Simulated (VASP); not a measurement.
# Sn2TeO3 (P4mm) in VASP: single point with PBE

Aim: the single point of Sn2TeO3 with PBE.

Program: VASP 6.6.1. These are calculated values, not measurements. Logs are shortened: lines on timing, memory, paths and dates and some standing lists are left out, and cuts for length are marked.

**1. The cell of the first run**

It takes space group P4mm (No. 99, tetragonal). The conventional cell has a = 4.546 Å, b = 4.546 Å, c = 5.743 Å, α = 90.00°, β = 90.00°, γ = 90.00°. Sn (site symmetry 2mm) has 3 O at 2.18 to 2.33 Å within 2.9 Å. Te (site symmetry 4mm) has 5 O at 2.18 to 2.33 Å within 2.9 Å. O (site symmetry 2mm) has 1 Sn at 2.18 Å and 2 Te at 2.33 Å and 2 O at 2.83 Å within 2.9 Å. O (site symmetry 4mm) has 1 Te at 2.18 Å and 4 Sn at 2.33 Å and 4 O at 2.83 Å within 2.9 Å.

The cell was generated, and may not be a known phase.

**2. Single point, PBE**

INCAR reads:

```
ALGO = Normal
EDIFF = 1E-6
ENCUT = 600
GGA = PE
GGA_COMPAT = F
ISIF = 2
ISMEAR = 0
LASPH = T
LCHARG = F
LREAL = F
LWAVE = F
NBANDS = 35
NELM = 120
PREC = Accurate
SIGMA = 0.15
```

KPOINTS reads:

```
k-points
0
Gamma
  3 3 2
```

POSCAR reads:

```
Sn2TeO3
1.0
    4.5457923744      0.0000000000      0.0000000000
    0.0000000000      4.5457923744      0.0000000000
    0.0000000000      0.0000000000      5.7429324958
Sn Te O
2 1 3
Direct
    0.5000000000      0.0000000000      0.2667037984
    0.0000000000      0.5000000000      0.2667037984
    0.0000000000      0.0000000000      0.7328065472
    0.5000000000      0.0000000000      0.6468189056
    0.0000000000      0.5000000000      0.6468189056
    0.0000000000      0.0000000000      0.3528696546
```

Potentials or basis: VASP PAW PBE potentials, release 64 (Sn_d, Te, O).

Command:

```bash
cat potpaw_PBE.64/Sn_d/POTCAR potpaw_PBE.64/Te/POTCAR potpaw_PBE.64/O/POTCAR > POTCAR
mpirun -np 1 vasp_std > vasp.out
```

OUTCAR:

```text
EDIFF = 1E-6
   ENCUT = 600
   GGA = PE
   ISIF = 2
   ISMEAR = 0
   LASPH = T
   LREAL = F
   NELM = 120
   PREC = Accurate

 ion  position               nearest neighbor table
   1  0.500  0.000  0.267-   4 2.18   6 2.33   6 2.33   2 3.21   2 3.21   2 3.21   2 3.21   3 3.51
                             3 3.51
   2  0.000  0.500  0.267-   5 2.18   6 2.33   6 2.33   1 3.21   1 3.21   1 3.21   1 3.21   3 3.51
                             3 3.51
   3  0.000  0.000  0.733-   6 2.18   5 2.33   4 2.33   5 2.33   4 2.33   2 3.51   2 3.51   1 3.51
                             1 3.51
   4  0.500  0.000  0.647-   1 2.18   3 2.33   3 2.33
   5  0.000  0.500  0.647-   2 2.18   3 2.33   3 2.33
   6  0.000  0.000  0.353-   3 2.18   2 2.33   1 2.33   2 2.33   1 2.33

  LATTYP: Found a simple tetragonal cell.
 ALAT       =     4.5457923744
 C/A-ratio  =     1.2633512538

  Lattice vectors:

 A1 = (   4.5457923744,   0.0000000000,   0.0000000000)
 A2 = (   0.0000000000,   4.5457923744,   0.0000000000)
 A3 = (   0.0000000000,   0.0000000000,   5.7429324958)

Analysis of symmetry for initial positions (statically):
=====================================================================
 Subroutine PRICEL returns:
 Original cell was already a primitive cell.

 Routine SETGRP: Setting up the symmetry group for a
 simple tetragonal supercell.

 Subroutine GETGRP returns: Found  8 space group operations
 (whereof  8 operations were pure point group operations)
 out of a pool of 16 trial point group operations.

The static configuration has the point symmetry C_4v.

Analysis of symmetry for dynamics (positions and initial velocities):
=====================================================================
 Subroutine PRICEL returns:
 Original cell was already a primitive cell.

 Routine SETGRP: Setting up the symmetry group for a
 simple tetragonal supercell.

 Subroutine GETGRP returns: Found  8 space group operations
 (whereof  8 operations were pure point group operations)
 out of a pool of 16 trial point group operations.

The dynamic configuration has the point symmetry C_4v.

 Subroutine INISYM returns: Found  8 space group operations
 (whereof  8 operations are pure point group operations),
 and found     1 'primitive' translations

----------------------------------------------------------------------------------------
[... 82 lines left out ...]
   EDIFF  = 0.1E-05   stopping-criterion for ELM
   LREAL  =      F    real-space projection
   EDIFFG = 0.1E-04   stopping-criterion for IOM
   NSW    =      0    number of steps for IOM
   IBRION =     -1    ionic relax: 0-MD 1-quasi-New 2-CG
   NFREE  =      0    steps in history (QN), initial steepest desc. (CG)
   ISIF   =      2    stress and relaxation
   ISYM   =      2    0-nonsym 1-usesym 2-fastsym
   POTIM  = 0.5000    time-step for ionic-motion
   TEBEG  =    0.0;   TEEND  =   0.0 temperature during run
   PSTRESS=    0.0 pullay stress
   NELECT =      52.0000    total number of electrons
   NUPDOWN=      -1.0000    fix difference up-down
   EMIN   =  10.00;   EMAX   =-10.00  energy-range for DOS
   EFERMI =   0.00;   METHOD = LEGACY
   ISMEAR =     0;   SIGMA  =   0.15  broadening in eV -4-tet -1-fermi 0-gaus
   EFERMI_NEDOS =   21; number of points for ismear=-14 and -15
   IALGO  =     38    algorithm
   IMIX   =      4    mixing-type and parameters
     AMIX     =   0.40;   BMIX     =  1.00
     AMIX_MAG =   1.60;   BMIX_MAG =  1.00
  volume/ion in A,a.u.               =      19.78       133.47
  Fermi-wavevector in a.u.,A,eV,Ry     =   1.243440  2.349762 21.036567  1.546144
  Thomas-Fermi vector in A             =   2.377751
   LORBIT       =      0    0 simple, 1 ext, 2 COOP (PROOUT), +10 PAW based schemes
   GGA     = PE    functional components
   LHFCALC =     F    Hartree Fock is set to
   AEXX    =    0.0000 exact exchange contribution
   IVDW    =     0    specifies the selected vdW correction
   LEPSILON=     F    determine dielectric tensor
   LRPA    =     F    only Hartree local field effects (RPA)
 non-spin polarized calculation
 Gauss-broadening in eV      SIGMA  =   0.15
  energy-cutoff  :      600.00
  volume of cell :      118.67
 maximum number of plane-waves:      3971
   NGX = 19   NGY = 19   NGZ = 23

 number of electron      52.0000021 magnetization

 Free energy of the ion-electron system (eV)
  ---------------------------------------------------
  ext. energy  EPLUGINS =         0.00000000
  ---------------------------------------------------
  free energy    TOTEN  =       -29.38843944 eV

  energy without entropy =      -29.37098123  energy(sigma->0) =      -29.37971034

 E-fermi :   6.4843     XC(G=0):  -9.5942

 val. band max:        5.8279170628   @ k =   0.3333   0.0000   0.5000
 cond. band min:       6.5654142956   @ k =   0.3333   0.3333   0.0000
 fundamental gap:      0.7374972328
 Fermi energy:         6.4842776934

 k-point     1 :       0.0000    0.0000    0.0000
  band No.  band energies     occupation
      1     -16.2949      2.00000
      2     -15.9798      2.00000
      3     -15.8694      2.00000
      4     -15.7412      2.00000
      5     -15.7412      2.00000
      6     -15.7346      2.00000
[... 217 lines left out ...]
     34      12.2622      0.00000
     35      13.2404      0.00000

------------------------ aborting loop because EDIFF is reached ----------------------------------------

  FORCE on cell =-STRESS in cart. coord.  units (eV):
  Direction    XX          YY          ZZ          XY          YZ          ZX
  --------------------------------------------------------------------------------------
  -------------------------------------------------------------------------------------
  Total       -0.3687993     -0.3687993     -0.3034658      0.0000000      0.0000000      0.0000000
  in kB       -4.9790651     -4.9790651     -4.0970138      0.0000000      0.0000000      0.0000000
  external PRESSURE =      -4.6850480 kB  Pullay stress =       0.0000000 kB

 VOLUME and BASIS-vectors are now :
 -----------------------------------------------------------------------------
  energy-cutoff  :      600.00
  volume of cell :      118.67
      direct lattice vectors                 reciprocal lattice vectors
     4.545792374  0.000000000  0.000000000     0.219983650  0.000000000  0.000000000
     0.000000000  4.545792374  0.000000000     0.000000000  0.219983650  0.000000000
     0.000000000  0.000000000  5.742932496     0.000000000  0.000000000  0.174127068

 POSITION                                       TOTAL-FORCE (eV/Angst)
 -----------------------------------------------------------------------------------
      2.27290      0.00000      1.53166        -0.000000     -0.000000     -0.057933
      0.00000      2.27290      1.53166        -0.000000     -0.000000     -0.057933
      0.00000      0.00000      4.20846         0.000000     -0.000000     -0.059057
      2.27290      0.00000      3.71464        -0.000000     -0.000000      0.048216
      0.00000      2.27290      3.71464        -0.000000      0.000000      0.048216
      0.00000      0.00000      2.02651        -0.000000      0.000000      0.078493
 -----------------------------------------------------------------------------------
    total drift:                                0.000000      0.000000      0.000458

  FREE ENERGIE OF THE ION-ELECTRON SYSTEM (eV)
  ---------------------------------------------------
  free  energy   TOTEN  =       -29.3884394397 eV

  energy  without entropy=      -29.3709812329  energy(sigma->0) =      -29.37971034
```

OSZICAR:

```text
N       E                     dE             d eps       ncg     rms          rms(c)
DAV:   1     0.622930826050E+03    0.62293E+03   -0.27019E+04   445   0.210E+03
DAV:   2     0.784965598520E+02   -0.54443E+03   -0.52009E+03   444   0.578E+02
DAV:   3    -0.280665072532E+02   -0.10656E+03   -0.10212E+03   510   0.204E+02
[... 12 lines left out ...]
DAV:  16    -0.293884515198E+02   -0.21691E-06   -0.43463E-04   559   0.112E-01    0.373E-02
DAV:  17    -0.293884574927E+02   -0.59729E-05   -0.23639E-04   460   0.932E-02    0.188E-01
DAV:  18    -0.293884441080E+02    0.13385E-04   -0.23083E-05   450   0.316E-02    0.753E-02
DAV:  19    -0.293884396691E+02    0.44390E-05   -0.16201E-05   444   0.213E-02    0.116E-02
DAV:  20    -0.293884394397E+02    0.22939E-06   -0.12318E-06   256   0.718E-03
   1 F= -.29388439E+02 E0= -.29379710E+02  d E =-.174582E-01
```

stdout:

```text
POSCAR found type information on POSCAR SnTeO
 POSCAR found :  3 types and       6 ions
 scaLAPACK will be used
 LDA part: xc-table for (Slater+PW92), standard interpolation
 POSCAR, INCAR and KPOINTS ok, starting setup
 FFT: planning ... GRIDC
 FFT: planning ... GRID_SOFT
 FFT: planning ... GRID
 WAVECAR not read
 entering main loop
```

Run time: 39 s. Hardware: 1 thread of Intel Xeon Platinum 8259CL at 2.50GHz (Skylake/Cascade Lake), shared host; peak memory 0.25 GiB.

Results:

```
Free energy            : -29.3884 eV
Pressure               : -0.5 GPa
Largest force          : 0.078 eV/Å
Band gap on the k mesh : zero (bands 26 and 27 overlap by 1.62 eV)
```

Forces on the atoms (eV/Å):
```
Sn   0.000  0.000 -0.058
Sn   0.000  0.000 -0.058
Te   0.000  0.000 -0.059
O    0.000  0.000  0.048
O    0.000  0.000  0.048
O    0.000  0.000  0.078
```

Caveat: the k points lie up to 0.55 Å⁻¹ apart, too coarse for converged energies and pressures of a metal; spin-orbit coupling is left out, which moves the levels of the heavy elements.

The gap in the log of VASP goes by the Fermi energy; the results here count the filled bands.